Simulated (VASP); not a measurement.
# SmH3 (P6_3/mmc) in VASP: further runs, part 2 of 2

VASP 6.6.1. The steps go on from the part before.

**4. Single point, PBE**

This run uses another cell than the first one, of 10.36 Å³/atom.

Input file INCAR:

```
PREC = Accurate ; ENCUT = 500
EDIFF = 1E-6 ; ISMEAR = 0
SIGMA = 0.02 ; LREAL = False
LASPH = True ; NELM = 200
ALGO = Normal ; ISIF = 2
LWAVE = False ; LCHARG = True
GGA = PE ; LELF = True
LVHAR = True ; NBANDS = 24
GGA_COMPAT = False ; LMAXMIX = 6
```

Input file KPOINTS:

```
regular mesh
0
Gamma
  6 6 8
```

Input file POSCAR:

```
SmH3
1.0
    4.9450300325      0.0000000000      0.0000000000
   -2.4725150162      4.2825216307      0.0000000000
    0.0000000000      0.0000000000      3.9147038713
Sm H
2 6
Direct
    0.3333333333      0.6666666667      0.7500000000
    0.6666666667      0.3333333333      0.2500000000
    0.1850779906      0.3701559812      0.2500000000
    0.6298440188      0.8149220094      0.2500000000
    0.1850779906      0.8149220094      0.2500000000
    0.8149220094      0.6298440188      0.7500000000
    0.3701559812      0.1850779906      0.7500000000
    0.8149220094      0.1850779906      0.7500000000
```

Potentials or basis: VASP PAW PBE potentials, release 64 (Sm_3, H), 4f in core.

The run is started by

```bash
$ cat potpaw_PBE.64/Sm_3/POTCAR potpaw_PBE.64/H/POTCAR > POTCAR
$ mpirun -np 1 vasp_std > vasp.out
```

OUTCAR:

```text
PREC = Accurate
   ENCUT = 500
   EDIFF = 1E-6
   ISMEAR = 0
   LREAL = False
   LASPH = True
   NELM = 200
   ISIF = 2
   GGA = PE

 ion  position               nearest neighbor table
   1  0.333  0.667  0.750-   5 2.33   5 2.33   4 2.33   4 2.33   3 2.33   3 2.33   2 3.46   2 3.46
                             2 3.46   2 3.46   2 3.46   2 3.46
   2  0.667  0.333  0.250-   8 2.33   8 2.33   7 2.33   7 2.33   6 2.33   6 2.33   1 3.46   1 3.46
[... 870 lines left out ...]
  Total        0.0194082      0.0194082      0.2503068      0.0000000     -0.0000000      0.0000000
  in kB        0.3750845      0.3750845      4.8374431      0.0000000     -0.0000000      0.0000000
  external PRESSURE =       1.8625374 kB  Pullay stress =       0.0000000 kB

 VOLUME and BASIS-vectors are now :
 -----------------------------------------------------------------------------
  energy-cutoff  :      500.00
  volume of cell :       82.90
      direct lattice vectors                 reciprocal lattice vectors
     4.945030033  0.000000000  0.000000000     0.202223241  0.116753643  0.000000000
    -2.472515016  4.282521631  0.000000000     0.000000000  0.233507285  0.000000000
     0.000000000  0.000000000  3.914703871     0.000000000  0.000000000  0.255447164

 POSITION                                       TOTAL-FORCE (eV/Angst)
 -----------------------------------------------------------------------------------
     -0.00000      2.85501      2.93603        -0.000000     -0.000000     -0.000000
      2.47252      1.42751      0.97868         0.000000     -0.000000     -0.000000
      0.00000      1.58520      0.97868        -0.000000     -0.010712      0.000000
      1.09969      3.48992      0.97868         0.009276      0.005356     -0.000000
     -1.09969      3.48992      0.97868        -0.009276      0.005356     -0.000000
      2.47252      2.69732      2.93603         0.000000      0.010712     -0.000000
      1.37282      0.79260      2.93603        -0.009276     -0.005356      0.000000
      3.57221      0.79260      2.93603         0.009276     -0.005356      0.000000
 -----------------------------------------------------------------------------------
    total drift:                               -0.000000      0.000000     -0.000000

  FREE ENERGIE OF THE ION-ELECTRON SYSTEM (eV)
  ---------------------------------------------------
  free  energy   TOTEN  =       -33.0611458412 eV

  energy  without entropy=      -33.0611458412  energy(sigma->0) =      -33.06114584
```

OSZICAR:

```text
N       E                     dE             d eps       ncg     rms          rms(c)
DAV:   1     0.199545532932E+03    0.19955E+03   -0.13389E+04  1680   0.104E+03
DAV:   2    -0.283628172206E+02   -0.22791E+03   -0.22167E+03  1944   0.289E+02
DAV:   3    -0.345938379483E+02   -0.62310E+01   -0.62023E+01  2224   0.488E+01
DAV:   4    -0.346370150871E+02   -0.43177E-01   -0.43173E-01  1744   0.439E+00
DAV:   5    -0.346374880185E+02   -0.47293E-03   -0.47292E-03  2224   0.429E-01    0.999E+00
DAV:   6    -0.333242658173E+02    0.13132E+01   -0.11867E+00  2024   0.626E+00    0.524E+00
DAV:   7    -0.330597146741E+02    0.26455E+00   -0.89620E-01  2112   0.482E+00    0.990E-01
DAV:   8    -0.330616711838E+02   -0.19565E-02   -0.76063E-02  1880   0.185E+00    0.277E-01
DAV:   9    -0.330608721629E+02    0.79902E-03   -0.66442E-03  1960   0.563E-01    0.931E-02
DAV:  10    -0.330612090482E+02   -0.33689E-03   -0.84512E-04  1944   0.162E-01    0.715E-02
DAV:  11    -0.330611418323E+02    0.67216E-04   -0.16698E-04  2008   0.688E-02    0.834E-03
DAV:  12    -0.330611452802E+02   -0.34479E-05   -0.15643E-05  1768   0.198E-02    0.267E-03
DAV:  13    -0.330611458412E+02   -0.56096E-06   -0.15085E-06  1680   0.625E-03
   1 F= -.33061146E+02 E0= -.33061146E+02  d E =-.107613E-35
```

stdout:

```text
POSCAR found type information on POSCAR SmH
 POSCAR found :  2 types and       8 ions
 scaLAPACK will be used
 LDA part: xc-table for (Slater+PW92), standard interpolation
 POSCAR, INCAR and KPOINTS ok, starting setup
 FFT: planning ... GRIDC
 FFT: planning ... GRID_SOFT
 FFT: planning ... GRID
 WAVECAR not read
 entering main loop
```

Run time: 50 s. Hardware: 1 thread of Intel Xeon Platinum 8259CL at 2.50GHz (Skylake/Cascade Lake), shared host; peak memory 0.22 GiB.

Results:

* Free energy: -33.0611 eV
* Pressure: 0.2 GPa
* Largest force: 0.011 eV/Å
* Band gap on the k mesh: 0.73 eV

Forces in eV/Å, atoms in the order of the input:
```
Sm   0.000  0.000  0.000
Sm   0.000  0.000  0.000
H    0.000 -0.011  0.000
H    0.009  0.005  0.000
H   -0.009  0.005  0.000
H    0.000  0.011  0.000
H   -0.009 -0.005  0.000
H    0.009 -0.005  0.000
```

Stress tensor (GPa, compression positive):
```
0.04 0.00 0.00
0.00 0.04 0.00
0.00 0.00 0.48
```

Caveat: spin-orbit coupling is left out, which moves the levels of the heavy elements; the 4f electrons are frozen in the core, so they carry no moment and show no levels. A k mesh can miss the band edges.

**5. Relaxation of cell and atoms, PBE**

This run uses another cell than the first one, of 12.72 Å³/atom.

Input file INCAR:

```
SYSTEM = SmH3
PREC = Accurate ; ENCUT = 500
EDIFF = 1E-7 ; ISMEAR = 0
SIGMA = 0.1 ; LREAL = .False.
LASPH = .True. ; NELM = 200
ALGO = Normal ; ISIF = 3
LWAVE = .False. ; LCHARG = .False.
GGA = PE ; IBRION = 2
NSW = 90 ; EDIFFG = -0.04
GGA_COMPAT = .False. ; NELMIN = 4
LMAXMIX = 6
```

Input file KPOINTS:

```
regular mesh
0
Gamma
  6 6 4
  0 0 0
```

Input file POSCAR:

```
SmH3
1.0
    5.3154008800      0.0000000000      0.0000000000
   -2.6577004400      4.6032721900      0.0000000000
    0.0000000000      0.0000000000      4.1598212100
Sm H
2 6
Direct
    0.3333333300      0.6666666700      0.7500000000
    0.6666666700      0.3333333300      0.2500000000
    0.1687322600      0.3374645100      0.2500000000
    0.6625354900      0.8312677400      0.2500000000
    0.1687322600      0.8312677400      0.2500000000
    0.8312677400      0.6625354900      0.7500000000
    0.3374645100      0.1687322600      0.7500000000
    0.8312677400      0.1687322600      0.7500000000
```

Potentials or basis: VASP PAW PBE potentials, release 64 (Sm_3, H), 4f in core.

The run is started by

```bash
$ cat potpaw_PBE.64/Sm_3/POTCAR potpaw_PBE.64/H/POTCAR > POTCAR
$ mpirun -np 1 vasp_std > vasp.out
```

OUTCAR:

```text
SYSTEM = SmH3
   PREC = Accurate
   ENCUT = 500
   EDIFF = 1E-7
   ISMEAR = 0
   LREAL = .False.
   LASPH = .True.
   NELM = 200
   ISIF = 3
   GGA = PE
   IBRION = 2
   NSW = 90
   EDIFFG = -0.04
   NELMIN = 4

 ion  position               nearest neighbor table
   1  0.333  0.667  0.750-   2 3.71   2 3.71   2 3.71   2 3.71   2 3.71   2 3.71
   2  0.667  0.333  0.250-   1 3.71   1 3.71   1 3.71   1 3.71   1 3.71   1 3.71
   3  0.169  0.337  0.250-
   4  0.663  0.831  0.250-
   5  0.169  0.831  0.250-
   6  0.831  0.663  0.750-
   7  0.337  0.169  0.750-
   8  0.831  0.169  0.750-

  LATTYP: Found a hexagonal cell.
 ALAT       =     5.3154008800
 C/A-ratio  =     0.7825978330

  Lattice vectors:

 A1 = (   5.3154008800,   0.0000000000,   0.0000000000)
 A2 = (  -2.6577004400,   4.6032721900,   0.0000000000)
 A3 = (   0.0000000000,   0.0000000000,   4.1598212100)

Analysis of symmetry for initial positions (statically):
=====================================================================
 Subroutine PRICEL returns:
 Original cell was already a primitive cell.

 Routine SETGRP: Setting up the symmetry group for a
[... 158 lines left out ...]
   IVDW    =     0    specifies the selected vdW correction
   LEPSILON=     F    determine dielectric tensor
   LRPA    =     F    only Hartree local field effects (RPA)
 conjugate gradient relaxation of ions
 non-spin polarized calculation
 Gauss-broadening in eV      SIGMA  =   0.10
  energy-cutoff  :      500.00
  volume of cell :      101.78
 maximum number of plane-waves:      2610
 NGX is ok and might be reduce to    40
   NGX = 19   NGY = 19   NGZ = 15

--------------------------------------- Ionic step        1  -------------------------------------------

 number of electron      28.0000000 magnetization

 Free energy of the ion-electron system (eV)
  ---------------------------------------------------
  ext. energy  EPLUGINS =         0.00000000
  ---------------------------------------------------
  free energy    TOTEN  =       -31.87683922 eV

  energy without entropy =      -31.87683922  energy(sigma->0) =      -31.87683922

------------------------ aborting loop because EDIFF is reached ----------------------------------------

  FORCE on cell =-STRESS in cart. coord.  units (eV):
  Direction    XX          YY          ZZ          XY          YZ          ZX
  --------------------------------------------------------------------------------------
  -------------------------------------------------------------------------------------
  Total       -7.3824586     -7.3824586     -8.3687991      0.0000000     -0.0000000      0.0000000
  in kB     -116.2075271   -116.2075270   -131.7335448      0.0000000     -0.0000000      0.0000000
  external PRESSURE =    -121.3828663 kB  Pullay stress =       0.0000000 kB
[... 1261 lines left out ...]
--------------------------------------- Ionic step        9  -------------------------------------------

 number of electron      28.0000000 magnetization

 Free energy of the ion-electron system (eV)
  ---------------------------------------------------
  ext. energy  EPLUGINS =         0.00000000
  ---------------------------------------------------
  free energy    TOTEN  =       -33.02124154 eV

  energy without entropy =      -33.02124154  energy(sigma->0) =      -33.02124154

 E-fermi :   2.5238     XC(G=0):  -9.8991

 val. band max:        2.1664489470   @ k =   0.3333   0.3333   0.0000
 cond. band min:       2.8813228969   @ k =   0.3333   0.3333   0.0000
 fundamental gap:      0.7148739499
 Fermi energy:         2.5238437221
[... 495 lines left out ...]
  FREE ENERGIE OF THE ION-ELECTRON SYSTEM (eV)
  ---------------------------------------------------
  free  energy   TOTEN  =       -33.0212415434 eV

  energy  without entropy=      -33.0212415390  energy(sigma->0) =      -33.02124154

 reached required accuracy - stopping structural energy minimisation
```

OSZICAR:

```text
N       E                     dE             d eps       ncg     rms          rms(c)
DAV:   1     0.198076443583E+03    0.19808E+03   -0.13489E+04   798   0.128E+03
DAV:   2    -0.269696605683E+02   -0.22505E+03   -0.22146E+03   898   0.325E+02
DAV:   3    -0.334000613756E+02   -0.64304E+01   -0.64085E+01  1042   0.560E+01
DAV:   4    -0.334514104430E+02   -0.51349E-01   -0.51211E-01  1040   0.502E+00
[... 94 lines left out ...]
DAV:   6    -0.330212429916E+02    0.17411E-06   -0.13759E-05   937   0.219E-02    0.526E-03
DAV:   7    -0.330212414431E+02    0.15484E-05   -0.17437E-06   927   0.104E-02    0.128E-03
DAV:   8    -0.330212413319E+02    0.11123E-06   -0.27137E-07   728   0.339E-03    0.369E-04
DAV:   9    -0.330212415544E+02   -0.22247E-06   -0.21082E-08   435   0.103E-03    0.837E-05
DAV:  10    -0.330212415434E+02    0.10945E-07   -0.16593E-09   435   0.351E-04
   9 F= -.33021242E+02 E0= -.33021242E+02  d E =-.171515E-01
```

CONTCAR:

```text
SmH3
   1.00000000000000
     4.9527778372035991    0.0000000000000000   -0.0000000000000000
    -2.4763889186017995    4.2892314236435167   -0.0000000000000000
    -0.0000000000000000   -0.0000000000000000    3.9292307026593036
  Sm              H
     2     6
Direct
     0.3333333300000021    0.6666666699999979    0.7500000000000000
     0.6666666699999979    0.3333333300000021    0.2500000000000000
     0.1848524497230832    0.3697048894461655    0.2500000000000000
     0.6302951105534659    0.8151475502769167    0.2500000000000000
     0.1848524497234519    0.8151475502769167    0.2500000000000000
     0.8151475502769167    0.6302951105538346    0.7500000000000000
     0.3697048894465343    0.1848524497230832    0.7500000000000000
     0.8151475502765482    0.1848524497230832    0.7500000000000000

  0.00000000E+00  0.00000000E+00  0.00000000E+00
  0.00000000E+00  0.00000000E+00  0.00000000E+00
  0.00000000E+00  0.00000000E+00  0.00000000E+00
  0.00000000E+00  0.00000000E+00  0.00000000E+00
  0.00000000E+00  0.00000000E+00  0.00000000E+00
  0.00000000E+00  0.00000000E+00  0.00000000E+00
  0.00000000E+00  0.00000000E+00  0.00000000E+00
  0.00000000E+00  0.00000000E+00  0.00000000E+00
```

Run time: 3.9 min. Hardware: 1 thread of Intel Xeon Platinum 8259CL at 2.50GHz (Skylake/Cascade Lake), shared host; peak memory 0.23 GiB.

What came out:

```yaml
Free_energy: -33.0212 eV
Relaxed_volume: 10.43 Å³/atom
Relaxed_cell: a = 4.953 Å, b = 4.953 Å, c = 3.929 Å, α = 90.00°, β = 90.00°, γ = 120.00°
Space_group_after_relaxing_to_0.1_Å: P6_3/mmc (No. 194)
Energy_gained_by_relaxing: 143.1 meV/atom
Ionic_steps: 9
Pressure_after_relaxing: -0.1 GPa
Largest_force_after_relaxing: 0.004 eV/Å
Band_gap_on_the_k_mesh: 0.71 eV
```

Forces on the atoms (eV/Å):
```
Sm   0.000  0.000  0.000
Sm   0.000  0.000  0.000
H    0.000  0.004  0.000
H   -0.003 -0.002  0.000
H    0.003 -0.002  0.000
H    0.000 -0.004  0.000
H    0.003  0.002  0.000
H   -0.003  0.002  0.000
```

Stress tensor (GPa, compression positive):
```
-0.06  0.00  0.00
 0.00 -0.06  0.00
 0.00  0.00 -0.19
```

Step by step:
```tsv
step	energy change (eV)	largest force (eV/Å)	pressure (GPa)	volume (Å³)
1	0.0000	0.7038	-12.14	101.78
2	-0.8973	0.4795	-5.32	88.23
3	-1.0422	0.3217	0.16	81.99
4	-1.0431	0.3035	0.83	81.37
5	-1.0856	0.2402	0.71	81.54
6	-1.1249	0.0487	0.44	81.99
7	-1.1273	0.0869	0.48	81.91
8	-1.1383	0.0534	0.22	82.54
9	-1.1444	0.0040	-0.10	83.47
```

Final structure:
```yaml
crystal:
  lattice:
    - [4.95278, 0.00000, 0.00000]
    - [-2.47639, 4.28923, 0.00000]
    - [0.00000, 0.00000, 3.92923]
  atoms:
    - { symbol: Sm, position: [0.33333, 0.66667, 0.75000] }
    - { symbol: Sm, position: [0.66667, 0.33333, 0.25000] }
    - { symbol: H, position: [0.18485, 0.36970, 0.25000] }
    - { symbol: H, position: [0.63030, 0.81515, 0.25000] }
    - { symbol: H, position: [0.18485, 0.81515, 0.25000] }
    - { symbol: H, position: [0.81515, 0.63030, 0.75000] }
    - { symbol: H, position: [0.36971, 0.18485, 0.75000] }
    - { symbol: H, position: [0.81515, 0.18485, 0.75000] }
```

Caveat: the volume moved by over 15 % at a fixed basis, so the end points are rough; spin-orbit coupling is left out, which moves the levels of the heavy elements; the 4f electrons are frozen in the core, so they carry no moment and show no levels. Spin polarisation is off, so any magnetic state and its effect on volume and gap are missing.

**6. Relaxation of cell and atoms, PBE**

Input file INCAR:

```
PREC = Accurate ; ENCUT = 500
EDIFF = 1E-7 ; ISMEAR = 0
SIGMA = 0.02 ; LREAL = False
LASPH = True ; NELM = 200
ALGO = Normal ; ISIF = 3
LWAVE = False ; LCHARG = False
GGA = PE ; IBRION = 2
NSW = 100 ; EDIFFG = -0.01
GGA_COMPAT = False ; NELMIN = 4
LMAXMIX = 6
```

Input file KPOINTS:

```
Automatic mesh
0
Gamma
  6 6 8
```

Input file POSCAR:

```
SmH3
1.0
    4.9527500009      0.0000000000      0.0000000000
   -2.4763750004      4.2892073194      0.0000000000
    0.0000000000      0.0000000000      3.9150180625
Sm H
2 6
Direct
    0.3333333333      0.6666666667      0.7500000000
    0.6666666667      0.3333333333      0.2500000000
    0.1848087889      0.3696175778      0.2500000000
    0.6303824222      0.8151912111      0.2500000000
    0.1848087889      0.8151912111      0.2500000000
    0.8151912111      0.6303824222      0.7500000000
    0.3696175778      0.1848087889      0.7500000000
    0.8151912111      0.1848087889      0.7500000000
```

Potentials or basis: VASP PAW PBE potentials, release 64 (Sm_3, H), 4f in core.

The run is started by

```bash
$ cat potpaw_PBE.64/Sm_3/POTCAR potpaw_PBE.64/H/POTCAR > POTCAR
$ mpirun -np 1 vasp_std > vasp.out
```

It took 89 s on 1 thread of Intel Xeon Platinum 8259CL at 2.50GHz (Skylake/Cascade Lake), shared host; peak memory 0.23 GiB.

It converged, with:

* Free energy: -33.0618 eV
* Relaxed volume: 10.38 Å³/atom
* Relaxed cell: a = 4.943 Å, b = 4.943 Å, c = 3.924 Å, α = 90.00°, β = 90.00°, γ = 120.00°
* Space group after relaxing (to 0.1 Å): P6_3/mmc (No. 194)
* Energy gained by relaxing: 0.1 meV/atom
* Ionic steps: 3
* Pressure after relaxing: 0.0 GPa
* Band gap on the k mesh: 0.72 eV

The path:
```
step  energy change (eV)  largest force (eV/Å)  pressure (GPa)  volume (Å³)
   1              0.0000                0.0033           -0.06        83.17
   2             -0.0003                0.0021           -0.05        83.12
   3             -0.0004                0.0003           -0.04        83.05
```

Final structure:
```
Sm H
1.0
     4.94320    0.00000    0.00000
    -2.47160    4.28094    0.00000
     0.00000    0.00000    3.92437
Sm H
2 6
Direct
  0.33333 0.66667 0.75000
  0.66667 0.33333 0.25000
  0.18486 0.36971 0.25000
  0.63029 0.81514 0.25000
  0.18486 0.81514 0.25000
  0.81514 0.63029 0.75000
  0.36971 0.18486 0.75000
  0.81514 0.18486 0.75000
```

Levels at points of the mesh, in eV from the valence-band top:
```tsv
k point	band 11	band 12	band 13	band 14	band 15	band 16	band 17	band 18
(0.00, 0.00, 0.00)	-3.36	-3.36	-1.15	-1.15	1.76	1.76	2.02	4.49
(0.50, 0.00, 0.00)	-4.43	-1.99	-1.07	-0.50	1.19	1.51	1.52	1.71
(0.00, 0.00, 0.50)	-3.54	-3.54	-3.54	-3.54	4.97	4.97	5.02	5.02
(0.50, 0.00, 0.50)	-3.36	-3.36	-2.66	-2.66	1.81	1.81	2.51	2.51
```

Caveat: spin-orbit coupling is left out, which moves the levels of the heavy elements; the 4f electrons are frozen in the core, so they carry no moment and show no levels. Spin polarisation is off, so any magnetic state and its effect on volume and gap are missing.

**7. Summary**

| task | cell | k mesh | smearing | gap on the mesh (eV) | pressure (GPa) | relaxed volume (Å³/atom) | largest force (eV/Å) |
| --- | --- | --- | --- | --- | --- | --- | --- |
| single point | a = 4.953, b = 4.953, c = 3.915 Å, angles 90.0, 90.0, 120.0°, 8 atoms, atomic positions A | 6 × 6 × 4 | gaussian 0.1 eV | 0.73 | 0.1 | - | - |
| single point | a = 5.315, b = 5.315, c = 4.160 Å, angles 90.0, 90.0, 120.0°, 8 atoms, atomic positions B | 6 × 6 × 4 | gaussian 0.1 eV | 0.90 | -12.1 | - | 0.70 |
| single point | a = 4.945, b = 4.945, c = 3.915 Å, angles 90.0, 90.0, 120.0°, 8 atoms, atomic positions C | 6 × 6 × 8 | gaussian 0.02 eV | 0.73 | 0.2 | - | 0.01 |
| relaxation of cell and atoms | relaxed from a = 5.315, b = 5.315, c = 4.160 Å, angles 90.0, 90.0, 120.0°, 8 atoms, atomic positions B | 6 × 6 × 4 | gaussian 0.1 eV | 0.71 | -0.1 | 10.43 | - |
| relaxation of cell and atoms | relaxed from a = 4.953, b = 4.953, c = 3.915 Å, angles 90.0, 90.0, 120.0°, 8 atoms, atomic positions A | 6 × 6 × 8 | gaussian 0.02 eV | 0.72 | 0.0 | 10.38 | - |

Alike in all rows: level PBE; potentials or basis VASP PAW PBE potentials, release 64 (Sm_3, H), 4f in core; no spin polarisation; cutoff (eV) 500.

Caveats: spin-orbit coupling is left out, which moves the levels of the heavy elements; the 4f electrons are frozen in the core, so they carry no moment and show no levels; the cell stands under tension (at least some runs); the volume moved by over 15 % at a fixed basis, so the end points are rough (at least some runs).

Absolute energies hang on the potentials; compare differences alone.
